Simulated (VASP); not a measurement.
# PC in VASP: a series of runs, part 2 of 2

VASP 6.6.1. Earlier steps stand in the parts before.

### Step 5. Single point, PBE

INCAR reads:

```
SYSTEM = PC
PREC = Accurate
ENCUT = 600
EDIFF = 1E-6
ISMEAR = 0
SIGMA = 0.2
LREAL = .False.
LASPH = .True.
NELM = 120
ALGO = Normal
ISIF = 2
LWAVE = .False.
LCHARG = .False.
GGA = PE
NBANDS = 12
GGA_COMPAT = .False.
```

KPOINTS reads:

```
regular mesh
0
Gamma
  7 7 5
  0 0 0
```

POSCAR reads:

```
PC
1.0
    2.6772508576      0.0000000000      0.0000000000
    0.0000000000      2.6772508576      0.0000000000
    0.0000000000      0.0000000000      2.6706839837
P C
1 1
Direct
    0.0000000000      0.0000000000      0.0000000000
    0.5000000000      0.5000000000      0.5000000000
```

Potentials or basis: VASP PAW PBE potentials, release 64 (P, C).

Run with:

```bash
$ cat potpaw_PBE.64/P/POTCAR potpaw_PBE.64/C/POTCAR > POTCAR
$ mpirun -np 1 vasp_std > vasp.out
```

OUTCAR:

```text
SYSTEM = PC
   PREC = Accurate
   ENCUT = 600
   EDIFF = 1E-6
   ISMEAR = 0
   LREAL = .False.
   LASPH = .True.
   NELM = 120
   ISIF = 2
   GGA = PE

 ion  position               nearest neighbor table
   1  0.000  0.000  0.000-   2 2.32   2 2.32   2 2.32   2 2.32   2 2.32   2 2.32   2 2.32   2 2.32

   2  0.500  0.500  0.500-   1 2.32   1 2.32   1 2.32   1 2.32   1 2.32   1 2.32   1 2.32   1 2.32

  LATTYP: Found a simple tetragonal cell.
 ALAT       =     2.6772508576
 C/A-ratio  =     0.9975471578

  Lattice vectors:

 A1 = (   2.6772508576,   0.0000000000,   0.0000000000)
 A2 = (   0.0000000000,   2.6772508576,   0.0000000000)
 A3 = (   0.0000000000,   0.0000000000,   2.6706839837)

Analysis of symmetry for initial positions (statically):
=====================================================================
 Subroutine PRICEL returns:
 Original cell was already a primitive cell.

 Routine SETGRP: Setting up the symmetry group for a
 simple tetragonal supercell.

 Subroutine GETGRP returns: Found 16 space group operations
 (whereof 16 operations were pure point group operations)
 out of a pool of 16 trial point group operations.

The static configuration has the point symmetry D_4h.

Analysis of symmetry for dynamics (positions and initial velocities):
=====================================================================
 Subroutine PRICEL returns:
 Original cell was already a primitive cell.

 Routine SETGRP: Setting up the symmetry group for a
 simple tetragonal supercell.

 Subroutine GETGRP returns: Found 16 space group operations
 (whereof 16 operations were pure point group operations)
 out of a pool of 16 trial point group operations.

The dynamic configuration has the point symmetry D_4h.

 Subroutine INISYM returns: Found 16 space group operations
 (whereof 16 operations are pure point group operations),
 and found     1 'primitive' translations

----------------------------------------------------------------------------------------

                                     Primitive cell

  volume of cell :      19.1426

  direct lattice vectors                    reciprocal lattice vectors
     2.677250858  0.000000000  0.000000000     0.373517482  0.000000000  0.000000000
     0.000000000  2.677250858  0.000000000     0.000000000  0.373517482  0.000000000
     0.000000000  0.000000000  2.670683984     0.000000000  0.000000000  0.374435915

  length of vectors
     2.677250858  2.677250858  2.670683984     0.373517482  0.373517482  0.374435915

  position of ions in fractional coordinates (direct lattice)
     0.000000000  0.000000000  0.000000000
     0.500000000  0.500000000  0.500000000

  ion indices of the primitive-cell ions
   primitive index   ion index
                 1           1
                 2           2

----------------------------------------------------------------------------------------

 KPOINTS: regular mesh

Automatic generation of k-mesh.
 Grid dimensions read from file:
 generate k-points for:    7    7    5

 Generating k-lattice:

  Cartesian coordinates                     Fractional coordinates (reciprocal lattice)
     0.053359640  0.000000000  0.000000000     0.142857143  0.000000000  0.000000000
     0.000000000  0.053359640  0.000000000     0.000000000  0.142857143  0.000000000
     0.000000000  0.000000000  0.074887183     0.000000000  0.000000000  0.200000000

  Length of vectors
     0.053359640  0.053359640  0.074887183

  Shift w.r.t. Gamma in fractional coordinates (k-lattice)
     0.000000000  0.000000000  0.000000000

 Subroutine IBZKPT returns following result:
 ===========================================

 Found     30 irreducible k-points:

 Following reciprocal coordinates:
            Coordinates               Weight
  0.000000  0.000000  0.000000      1.000000
  0.142857  0.000000  0.000000      4.000000
  0.285714  0.000000  0.000000      4.000000
  0.428571  0.000000  0.000000      4.000000
  0.142857  0.142857  0.000000      4.000000
  0.285714  0.142857  0.000000      8.000000
[... 16 lines left out ...]
  0.285714  0.000000  0.400000      8.000000
  0.428571  0.000000  0.400000      8.000000
 [... further k-points ...]
   k-points           NKPTS =     30   k-points in BZ     NKDIM =     30   number of bands    NBANDS=     12
   number of dos      NEDOS =    301   number of ions     NIONS =      2
   total plane-waves  NPLWV =  13824
   dimension x,y,z NGX =    24 NGY =   24 NGZ =   24
   dimension x,y,z NGXF=    48 NGYF=   48 NGZF=   48
   ions per type =               1   1
   NGX,Y,Z   is equivalent  to a cutoff of  14.90, 14.90, 14.94 a.u.
   NGXF,Y,Z  is equivalent  to a cutoff of  29.81, 29.81, 29.88 a.u.
 SYSTEM =  PC
   PREC   = accura    normal or accurate (medium, high low for compatibility)
   ISTART =      0    job   : 0-new  1-cont  2-samecut
   ICHARG =      2    charge: 1-file 2-atom 10-const
   ISPIN  =      1    spin polarized calculation?
   LNONCOLLINEAR =      F non collinear calculations
   LSORBIT =      F    spin-orbit coupling
   LASPH  =      T    aspherical Exc in radial PAW
   ENCUT  =  600.0 eV  44.10 Ry    6.64 a.u.   5.35  5.35  5.33*2*pi/ulx,y,z
   NELM   =    120;   NELMIN=  2; NELMDL= -5     # of ELM steps
   EDIFF  = 0.1E-05   stopping-criterion for ELM
   LREAL  =      F    real-space projection
   EDIFFG = 0.1E-04   stopping-criterion for IOM
   NSW    =      0    number of steps for IOM
   IBRION =     -1    ionic relax: 0-MD 1-quasi-New 2-CG
   NFREE  =      0    steps in history (QN), initial steepest desc. (CG)
   ISIF   =      2    stress and relaxation
   ISYM   =      2    0-nonsym 1-usesym 2-fastsym
   POTIM  = 0.5000    time-step for ionic-motion
   TEBEG  =    0.0;   TEEND  =   0.0 temperature during run
   PSTRESS=    0.0 pullay stress
   NELECT =       9.0000    total number of electrons
   NUPDOWN=      -1.0000    fix difference up-down
   EMIN   =  10.00;   EMAX   =-10.00  energy-range for DOS
   EFERMI =   0.00;   METHOD = LEGACY
   ISMEAR =     0;   SIGMA  =   0.20  broadening in eV -4-tet -1-fermi 0-gaus
   EFERMI_NEDOS =   21; number of points for ismear=-14 and -15
   IALGO  =     38    algorithm
   IMIX   =      4    mixing-type and parameters
     AMIX     =   0.40;   BMIX     =  1.00
     AMIX_MAG =   1.60;   BMIX_MAG =  1.00
  volume/ion in A,a.u.               =       9.57        64.59
  Fermi-wavevector in a.u.,A,eV,Ry     =   1.272982  2.405586 22.047998  1.620482
  Thomas-Fermi vector in A             =   2.405830
   LORBIT       =      0    0 simple, 1 ext, 2 COOP (PROOUT), +10 PAW based schemes
   GGA     = PE    functional components
   LHFCALC =     F    Hartree Fock is set to
   AEXX    =    0.0000 exact exchange contribution
   IVDW    =     0    specifies the selected vdW correction
   LEPSILON=     F    determine dielectric tensor
   LRPA    =     F    only Hartree local field effects (RPA)
 non-spin polarized calculation
 Gauss-broadening in eV      SIGMA  =   0.20
  energy-cutoff  :      600.00
  volume of cell :       19.14
 maximum number of plane-waves:       655
 NGX is ok and might be reduce to    24
   NGX = 11   NGY = 11   NGZ = 11

 number of electron       8.9999999 magnetization

 Free energy of the ion-electron system (eV)
  ---------------------------------------------------
  ext. energy  EPLUGINS =         0.00000000
  ---------------------------------------------------
  free energy    TOTEN  =        -9.94762602 eV

  energy without entropy =       -9.92881778  energy(sigma->0) =       -9.93822190

 E-fermi :  10.7946     XC(G=0): -12.4972

 val. band max:       10.7879860805   @ k =   0.2857   0.2857   0.2000
 cond. band min:      10.8140332014   @ k =   0.4286   0.1429   0.4000
 fundamental gap:      0.0260471209
 Fermi energy:        10.7946434750

 k-point     1 :       0.0000    0.0000    0.0000
  band No.  band energies     occupation
      1      -7.7402      2.00000
      2       8.5511      2.00000
      3       8.5511      2.00000
      4       8.6130      2.00000
      5       8.8253      2.00000
      6      15.3416      0.00000
      7      15.3596      0.00000
      8      19.6398      0.00000
      9      19.6398      0.00000
     10      19.6466      0.00000
     11      29.1838      0.00000
     12      29.2437      0.00000
[... 331 lines left out ...]
 k-point    24 :       0.4286    0.0000    0.4000
  band No.  band energies     occupation
      1      -1.3351      2.00000
      2       1.1004      2.00000
      3       2.5129      2.00000
      4       4.9348      2.00000
      5      12.5257      0.00000
      6      16.2435      0.00000
      7      16.5030      0.00000
      8      17.3217      0.00000
      9      23.1530      0.00000
     10      23.3540      0.00000
     11      23.7031      0.00000
     12      24.1611      0.00000

 [... further k-points ...]
[... 5 lines left out ...]
  --------------------------------------------------------------------------------------
  -------------------------------------------------------------------------------------
  Total       -0.0936708     -0.0936708     -0.0255217      0.0000000     -0.0000000      0.0000000
  in kB       -7.8399675     -7.8399675     -2.1360863      0.0000000     -0.0000000      0.0000000
  external PRESSURE =      -5.9386737 kB  Pullay stress =       0.0000000 kB

 VOLUME and BASIS-vectors are now :
 -----------------------------------------------------------------------------
  energy-cutoff  :      600.00
  volume of cell :       19.14
      direct lattice vectors                 reciprocal lattice vectors
     2.677250858  0.000000000  0.000000000     0.373517482  0.000000000  0.000000000
     0.000000000  2.677250858  0.000000000     0.000000000  0.373517482  0.000000000
     0.000000000  0.000000000  2.670683984     0.000000000  0.000000000  0.374435915

 POSITION                                       TOTAL-FORCE (eV/Angst)
 -----------------------------------------------------------------------------------
      0.00000      0.00000      0.00000         0.000000      0.000000      0.000000
      1.33863      1.33863      1.33534         0.000000      0.000000      0.000000
 -----------------------------------------------------------------------------------
    total drift:                                0.000000     -0.000000     -0.000000

  FREE ENERGIE OF THE ION-ELECTRON SYSTEM (eV)
  ---------------------------------------------------
  free  energy   TOTEN  =        -9.9476260240 eV

  energy  without entropy=       -9.9288177802  energy(sigma->0) =       -9.93822190
```

OSZICAR:

```text
N       E                     dE             d eps       ncg     rms          rms(c)
DAV:   1     0.950965266857E+01    0.95097E+01   -0.45154E+03   728   0.695E+02
DAV:   2    -0.962649881982E+01   -0.19136E+02   -0.18297E+02  1000   0.113E+02
DAV:   3    -0.102839004204E+02   -0.65740E+00   -0.65202E+00   860   0.154E+01
DAV:   4    -0.102857900717E+02   -0.18897E-02   -0.18895E-02   800   0.103E+00
DAV:   5    -0.102857943703E+02   -0.42986E-05   -0.42987E-05   848   0.479E-02    0.631E+00
DAV:   6    -0.995115124270E+01    0.33464E+00   -0.22670E+00   728   0.573E+00    0.333E+00
DAV:   7    -0.994800375380E+01    0.31475E-02   -0.88666E-02   832   0.182E+00    0.215E+00
DAV:   8    -0.994791434730E+01    0.89406E-04   -0.84639E-03   804   0.620E-01    0.140E-01
DAV:   9    -0.994762361381E+01    0.29073E-03   -0.15609E-03   832   0.171E-01    0.739E-02
DAV:  10    -0.994762647816E+01   -0.28644E-05   -0.78903E-05   808   0.629E-02    0.305E-02
DAV:  11    -0.994762602395E+01    0.45421E-06   -0.53091E-07   564   0.581E-03
   1 F= -.99476260E+01 E0= -.99382219E+01  d E =-.188082E-01
```

Run time: 2.6 s. Hardware: 1 thread of Intel Xeon 6975P-C (Granite Rapids), shared host; peak memory 0.13 GiB.

Results:

* Free energy: -9.9476 eV
* Pressure: -0.6 GPa

Levels at points of the mesh, in eV from the Fermi level:
```csv
k point,band 2,band 3,band 4,band 5,band 6,band 7
"(0.00, 0.00, 0.00)",-2.24,-2.24,-2.18,-1.97,4.55,4.56
```

Caveat: the k points lie up to 0.47 Å⁻¹ apart.

### Step 6. The runs side by side

| cell | k mesh | gap on the mesh (eV) | pressure (GPa) |
| --- | --- | --- | --- |
| a = 2.676 Å, 2 atoms | 6 × 6 × 6 | none | -0.5 |
| a = 2.674 Å, 2 atoms | 6 × 6 × 6 | none | -0.3 |
| a = 2.674, b = 2.674, c = 2.673 Å, 2 atoms | 7 × 7 × 5 | none | -0.4 |
| a = 2.677, b = 2.677, c = 2.671 Å, 2 atoms | 7 × 7 × 5 | none | -0.6 |

Alike in all rows: task single point; level PBE; potentials or basis VASP PAW PBE potentials, release 64 (P, C); no spin polarisation; cutoff (eV) 600; smearing gaussian 0.2 eV.

Caveats: all runs use coarse meshes.

Total energies depend on the potentials used, so only differences within one code and one set of settings carry meaning.
